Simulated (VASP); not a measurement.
# TlWF6 (Fm-3m) in VASP: relaxation of cell and atoms with PBE

Aim: the relaxation of cell and atoms of TlWF6 with PBE.

All numbers are computed with VASP 6.6.1; they aren't measurements. Logs are shortened: lines on timing, memory, paths and dates and some standing lists are left out, and cuts for length are marked.

## Step 1: The cell of the first run

Symmetry: Fm-3m, No. 225, cubic system. The conventional cell has a = 8.874 Å, b = 8.874 Å, c = 8.874 Å, α = 90.00°, β = 90.00°, γ = 90.00°. Within 2.9 Å of Tl (site symmetry m-3m) lie 6 F at 2.22 Å. Within 2.9 Å of W (site symmetry m-3m) lie 6 F at 2.22 Å. F (site symmetry 4mm) has 1 Tl at 2.22 Å and 1 W at 2.22 Å within 2.9 Å.

## Step 2: Relaxation of cell and atoms, PBE, collinear spin

File INCAR:

```
SYSTEM = TlWF6
PREC = Accurate
ENCUT = 600
EDIFF = 1E-7
ISMEAR = 0
SIGMA = 0.1
LREAL = .FALSE.
LASPH = .TRUE.
NELM = 200
ALGO = Normal
ISIF = 3
LWAVE = .FALSE.
LCHARG = .FALSE.
ISPIN = 2
MAGMOM = 0 0.49 0.02 0.02 0.02 0.02 0.02 0.02
LORBIT = 11
LMAXMIX = 4
GGA = PE
IBRION = 2
NSW = 90
EDIFFG = -0.04
GGA_COMPAT = .FALSE.
NELMIN = 4
```

File KPOINTS:

```
Automatic mesh
0
G
  4 4 4
  0 0 0
```

File POSCAR:

```
TlWF6
1.0
    0.0000000000      4.4370000000      4.4370000000
    4.4370000000      0.0000000000      4.4370000000
    4.4370000000      4.4370000000      0.0000000000
Tl W F
1 1 6
Direct
    0.5000000000      0.5000000000      0.5000000000
    0.0000000000      0.0000000000      0.0000000000
    0.7500000000      0.2500000000      0.2500000000
    0.2500000000      0.7500000000      0.7500000000
    0.2500000000      0.7500000000      0.2500000000
    0.7500000000      0.2500000000      0.7500000000
    0.2500000000      0.2500000000      0.7500000000
    0.7500000000      0.7500000000      0.2500000000
```

Potentials or basis: VASP PAW PBE potentials, release 64 (Tl_d, W_sv, F).

The run is started by

```
$ cat potpaw_PBE.64/Tl_d/POTCAR potpaw_PBE.64/W_sv/POTCAR potpaw_PBE.64/F/POTCAR > POTCAR
$ mpirun -np 1 vasp_std > vasp.out
```

OUTCAR:

```text
SYSTEM = TlWF6
   PREC = Accurate
   ENCUT = 600
   EDIFF = 1E-7
   ISMEAR = 0
   LREAL = .FALSE.
   LASPH = .TRUE.
   NELM = 200
   ISIF = 3
   ISPIN = 2
   LORBIT = 11
   GGA = PE
   IBRION = 2
   NSW = 90
   EDIFFG = -0.04
   NELMIN = 4

 ion  position               nearest neighbor table
   1  0.500  0.500  0.500-   3 2.22   4 2.22   5 2.22   6 2.22   7 2.22   8 2.22
   2  0.000  0.000  0.000-   3 2.22   4 2.22   5 2.22   6 2.22   7 2.22   8 2.22
   3  0.750  0.250  0.250-   1 2.22   2 2.22
   4  0.250  0.750  0.750-   1 2.22   2 2.22
   5  0.250  0.750  0.250-   1 2.22   2 2.22
   6  0.750  0.250  0.750-   1 2.22   2 2.22
   7  0.250  0.250  0.750-   1 2.22   2 2.22
   8  0.750  0.750  0.250-   1 2.22   2 2.22

  LATTYP: Found a face centered cubic cell.
 ALAT       =     8.8740000000

  Lattice vectors:

 A1 = (   0.0000000000,   4.4370000000,   4.4370000000)
 A2 = (   4.4370000000,   0.0000000000,   4.4370000000)
 A3 = (   4.4370000000,   4.4370000000,   0.0000000000)

Analysis of symmetry for initial positions (statically):
=====================================================================
 Subroutine PRICEL returns:
 Original cell was already a primitive cell.

 Routine SETGRP: Setting up the symmetry group for a
 face centered cubic supercell.

 Subroutine GETGRP returns: Found 48 space group operations
 (whereof 48 operations were pure point group operations)
 out of a pool of 48 trial point group operations.

The static configuration has the point symmetry O_h .

Analysis of symmetry for dynamics (positions and initial velocities):
=====================================================================
 Subroutine PRICEL returns:
 Original cell was already a primitive cell.

 Routine SETGRP: Setting up the symmetry group for a
 face centered cubic supercell.

 Subroutine GETGRP returns: Found 48 space group operations
 (whereof 48 operations were pure point group operations)
 out of a pool of 48 trial point group operations.

The dynamic configuration has the point symmetry O_h .

Analysis of structural, dynamic, and magnetic symmetry:
=====================================================================
 Subroutine PRICEL returns:
 Original cell was already a primitive cell.

 Routine SETGRP: Setting up the symmetry group for a
 face centered cubic supercell.

 Subroutine GETGRP returns: Found 48 space group operations
 (whereof 48 operations were pure point group operations)
 out of a pool of 48 trial point group operations.

The overall configuration has the point symmetry O_h .

 Subroutine INISYM returns: Found 48 space group operations
 (whereof 48 operations are pure point group operations),
[... 138 lines left out ...]
  free energy    TOTEN  =       -39.76442633 eV

  energy without entropy =      -39.69733860  energy(sigma->0) =      -39.73088246

------------------------ aborting loop because EDIFF is reached ----------------------------------------

  FORCE on cell =-STRESS in cart. coord.  units (eV):
  Direction    XX          YY          ZZ          XY          YZ          ZX
  --------------------------------------------------------------------------------------
  -------------------------------------------------------------------------------------
  Total       -7.4050702     -7.4050702     -7.4050702      0.0000000     -0.0000000      0.0000000
  in kB      -67.9112121    -67.9112121    -67.9112121      0.0000000     -0.0000000      0.0000000
  external PRESSURE =     -67.9112121 kB  Pullay stress =       0.0000000 kB
[... 107 lines left out ...]
  FREE ENERGIE OF THE ION-ELECTRON SYSTEM (eV)
  ---------------------------------------------------
  free  energy   TOTEN  =       -42.1381322132 eV

  energy  without entropy=      -42.0687516113  energy(sigma->0) =      -42.10344191

[... ionic steps 4 to 10 ...]

--------------------------------------- Ionic step       11  -------------------------------------------

 number of electron      69.0000000 magnetization       1.0000000

------------------------ aborting loop because EDIFF is reached ----------------------------------------
[... 37 lines left out ...]
--------------------------------------- Ionic step       12  -------------------------------------------

 number of electron      68.9999995 magnetization       1.0000000

 E-fermi :  -0.0055     XC(G=0):  -6.5291

 val. band max:       -0.0160275399   @ k =   0.5000   0.0000   0.0000
 cond. band min:      -0.0046628482   @ k =   0.2500   0.0000   0.0000
 fundamental gap:      0.0113646917
 Fermi energy:        -0.0054557568

 spin component 1

 k-point     1 :       0.0000    0.0000    0.0000
  band No.  band energies     occupation
      1     -77.5255      1.00000
      2     -41.8163      1.00000
      3     -41.8163      1.00000
      4     -41.8163      1.00000
      5     -25.1108      1.00000
      6     -24.8849      1.00000
[... 737 lines left out ...]
--------------------------------------- Ionic step       13  -------------------------------------------

 number of electron      68.9999999 magnetization       1.0000000

 Free energy of the ion-electron system (eV)
  ---------------------------------------------------
  ext. energy  EPLUGINS =         0.00000000
  ---------------------------------------------------
  free energy    TOTEN  =       -45.49974398 eV

  energy without entropy =      -45.42566518  energy(sigma->0) =      -45.46270458

 E-fermi :   0.0156     XC(G=0):  -6.5265

 val. band max:        0.0045861235   @ k =   0.5000   0.0000   0.0000
 cond. band min:       0.0162148902   @ k =   0.2500   0.0000   0.0000
 fundamental gap:      0.0116287667
 Fermi energy:         0.0155820390

 spin component 1

 k-point     1 :       0.0000    0.0000    0.0000
  band No.  band energies     occupation
      1     -77.5077      1.00000
      2     -41.8034      1.00000
      3     -41.8034      1.00000
      4     -41.8034      1.00000
      5     -25.1165      1.00000
      6     -24.8905      1.00000
[... 731 lines left out ...]
  FREE ENERGIE OF THE ION-ELECTRON SYSTEM (eV)
  ---------------------------------------------------
  free  energy   TOTEN  =       -45.4997439771 eV

  energy  without entropy=      -45.4256651754  energy(sigma->0) =      -45.46270458

 reached required accuracy - stopping structural energy minimisation

 total charge

# of ion       s       p       d       tot
------------------------------------------
    1        1.340   0.047   9.680  11.067
    2        2.330   6.427   2.955  11.712
    3        1.743   4.336   0.000   6.079
    4        1.743   4.336   0.000   6.079
    5        1.743   4.336   0.000   6.079
    6        1.743   4.336   0.000   6.079
    7        1.743   4.336   0.000   6.079
    8        1.743   4.336   0.000   6.079
--------------------------------------------------
tot         14.129  32.493  12.634  59.256

 magnetization (x)

# of ion       s       p       d       tot
------------------------------------------
    1       -0.001   0.001   0.000   0.000
    2        0.009   0.007   0.785   0.800
    3        0.000   0.017   0.000   0.018
    4        0.000   0.017   0.000   0.018
    5        0.000   0.017   0.000   0.018
    6        0.000   0.017   0.000   0.018
    7        0.000   0.017   0.000   0.018
    8        0.000   0.017   0.000   0.018
--------------------------------------------------
tot          0.009   0.112   0.785   0.906
```

OSZICAR:

```text
N       E                     dE             d eps       ncg     rms          rms(c)
DAV:   1     0.684046222596E+03    0.68405E+03   -0.39673E+04  1312   0.177E+03
DAV:   2     0.349994836470E+01   -0.68055E+03   -0.67047E+03  1623   0.449E+02
[... 178 lines left out ...]
DAV:   2    -0.454997824809E+02   -0.22984E-03   -0.43147E-03  1513   0.365E-01    0.160E-01
DAV:   3    -0.454997443003E+02    0.38181E-04   -0.14397E-04  1573   0.913E-02    0.768E-02
DAV:   4    -0.454997461892E+02   -0.18889E-05   -0.40769E-05  1369   0.362E-02    0.209E-02
DAV:   5    -0.454997442973E+02    0.18919E-05   -0.62175E-06  1491   0.145E-02    0.771E-03
DAV:   6    -0.454997440143E+02    0.28301E-06   -0.10530E-06  1523   0.636E-03    0.232E-03
DAV:   7    -0.454997439771E+02    0.37192E-07   -0.13598E-07   848   0.204E-03
  13 F= -.45499744E+02 E0= -.45462705E+02  d E =-.659412E-03  mag=     1.0000
```

CONTCAR:

```text
TlWF6
   1.00000000000000
    -0.0000000000000000    4.7401107709709684    4.7401107709709684
     4.7401107709709684   -0.0000000000000000    4.7401107709709684
     4.7401107709709684    4.7401107709709684    0.0000000000000000
  Tl              W               F
     1     1     6
Direct
     0.5000000000000000    0.5000000000000000    0.5000000000000000
     0.0000000000000000    0.0000000000000000    0.0000000000000000
     0.7971919702138912    0.2028080297861091    0.2028080297861091
     0.2028080297861091    0.7971919702138912    0.7971919702138912
     0.2028080297861091    0.7971919702138912    0.2028080297861091
     0.7971919702138912    0.2028080297861091    0.7971919702138912
     0.2028080297861091    0.2028080297861091    0.7971919702138912
     0.7971919702138912    0.7971919702138912    0.2028080297861091

  0.00000000E+00  0.00000000E+00  0.00000000E+00
  0.00000000E+00  0.00000000E+00  0.00000000E+00
  0.00000000E+00  0.00000000E+00  0.00000000E+00
  0.00000000E+00  0.00000000E+00  0.00000000E+00
  0.00000000E+00  0.00000000E+00  0.00000000E+00
  0.00000000E+00  0.00000000E+00  0.00000000E+00
  0.00000000E+00  0.00000000E+00  0.00000000E+00
  0.00000000E+00  0.00000000E+00  0.00000000E+00
```

It took 49 min on 1 thread of Oxide Virtual Turin-like, shared host; peak memory 0.48 GiB.

What came out:

```yaml
Free_energy: -45.4997 eV
Relaxed_volume: 26.63 Å³/atom
Relaxed_cell: a = 6.704 Å, b = 6.704 Å, c = 6.704 Å, α = 60.00°, β = 60.00°, γ = 60.00°
Space_group_after_relaxing_to_0.1_Å: Fm-3m (No. 225)
Energy_gained_by_relaxing: 716.9 meV/atom
Ionic_steps: 13
Pressure_after_relaxing: 0.1 GPa
Band_gap_on_the_k_mesh: zero (filled and empty bands overlap)
Net_moment: 1.00 μB per cell
Site_moments: Tl +0.00; W +0.80; F +0.02 μB
Valence_electrons_inside_the_program's_atomic_spheres: Tl 11.07; W 11.71; F 6.08
```

Step by step:
```csv
step,energy change (eV),largest force (eV/Å),pressure (GPa),volume (Å³)
1,0.0000,2.5833,-6.79,174.70
2,-2.2730,2.8352,6.61,152.33
3,-2.3737,1.7228,17.76,143.70
4,-2.4384,2.3697,12.80,147.09
5,-3.3000,0.1585,19.08,148.59
6,-3.3023,0.3329,19.47,148.66
7,-4.6959,0.3569,10.20,165.25
8,-5.5153,0.1407,3.41,188.00
9,-5.6087,0.5138,-2.49,239.59
10,-5.7330,0.1602,-0.57,217.90
11,-5.7354,0.1042,-0.20,214.42
12,-5.7347,0.0803,-0.03,212.95
13,-5.7353,0.0219,0.12,213.01
```

Final structure:
```xyz
8
Lattice="0.0000 4.7401 4.7401 4.7401 0.0000 4.7401 4.7401 4.7401 0.0000" Properties=species:S:1:pos:R:3 pbc="T T T"
Tl    4.7401    4.7401    4.7401
W     0.0000    0.0000    0.0000
F     1.9227    4.7401    4.7401
F     7.5576    4.7401    4.7401
F     4.7401    1.9227    4.7401
F     4.7401    7.5576    4.7401
F     4.7401    4.7401    1.9227
F     4.7401    4.7401    7.5576
```

Levels at points of the mesh, in eV from the Fermi level:
Spin up:
| k point | band 30 | band 31 | band 32 | band 33 | band 34 | band 35 | band 36 | band 37 | band 38 | band 39 |
| --- | --- | --- | --- | --- | --- | --- | --- | --- | --- | --- |
| (0.00, 0.00, 0.00) | -5.54 | -5.04 | -5.04 | -5.04 | -4.35 | 0.01 | 0.01 | 0.01 | 3.63 | 3.68 |
| (0.50, 0.00, 0.00) | -5.52 | -5.09 | -5.09 | -5.07 | -3.75 | -0.01 | 0.04 | 0.04 | 2.59 | 2.93 |
| (0.50, 0.50, 0.00) | -5.56 | -5.10 | -5.10 | -5.04 | -4.45 | 0.01 | 0.08 | 0.08 | 2.98 | 3.48 |
Spin down:
```csv
k point,band 30,band 31,band 32,band 33,band 34,band 35,band 36,band 37,band 38,band 39
"(0.00, 0.00, 0.00)",-5.49,-4.99,-4.99,-4.99,-4.32,0.73,0.73,0.73,3.66,3.69
"(0.50, 0.00, 0.00)",-5.46,-5.04,-5.04,-5.02,-3.74,0.69,0.76,0.76,2.64,3.03
"(0.50, 0.50, 0.00)",-5.51,-5.05,-5.05,-4.99,-4.42,0.73,0.80,0.80,2.99,3.49
```

Caveat: the volume moved by over 15 % at a fixed basis, so the end points are rough; spin-orbit coupling is left out, which moves the levels of the heavy elements.
